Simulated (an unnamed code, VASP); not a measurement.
# Two plane-wave programs on Si2GeF4

```xyz
7
Lattice="-2.2636 2.2636 4.8806 2.2636 -2.2636 4.8806 2.2636 2.2636 -4.8806" Properties=species:S:1:pos:R:3 pbc="T T T"
Si    2.2636    0.0000    2.4403
Si    0.0000    2.2636    2.4403
Ge    0.0000    0.0000    0.0000
F     0.0000    0.0000    6.5826
F     0.0000    0.0000    3.1786
F     2.2636    0.0000    0.0000
F     0.0000    2.2636    0.0000
```

Change from the starting cell: species swapped into the Li2MnF4 type (I4/mmm, No. 139).

Alike in both runs: functional PBE; k mesh 6 × 6 × 6; occupations gaussian, width 0.1 eV; no spin polarisation.

The unnamed code relaxed the structure, and its values are those at the end. VASP's run is a single point on that final structure, the one shown.

```csv
,VASP,unnamed code
version,VASP 6.6.1,unnamed code
potentials or method,"VASP PAW PBE potentials, release 64 (Si, Ge_d, F)","scalar-relativistic, plane waves, PAW"
plane-wave cutoff (eV),520,420
valence electrons in the cell,50,50
```

```tsv
	VASP	unnamed code	unnamed code less VASP
gap on the k mesh at the Fermi level (eV)	none	none	-
pressure (GPa)	-0.1	0.1	+0.24
```

A gap of «none» marks a metal or a gap that the smearing closes. The functional is the same, so the differences come from potentials, cutoffs and numerics.

Run times:

|  | unnamed code | VASP |
| --- | --- | --- |
| wall time | 47 s | not given |
| run on | 1 thread | 1 core |
| processor | Intel Xeon Platinum 8488C (Sapphire Rapids) | Intel Xeon Platinum 8488C (Sapphire Rapids) |
| launch command | `dft run input.yaml --threads 1 --pin off --max-ram 2560MiB --backend cpu --events-out ev --progress --plain --runs-dir out` | `mpirun -np 1 vasp_std > vasp.out` |

Each run was timed once on a shared host, so it is rough. The unnamed code's time covers its whole relaxation, of 11 steps. The unnamed code was a development build. These times show the scale of the cost.
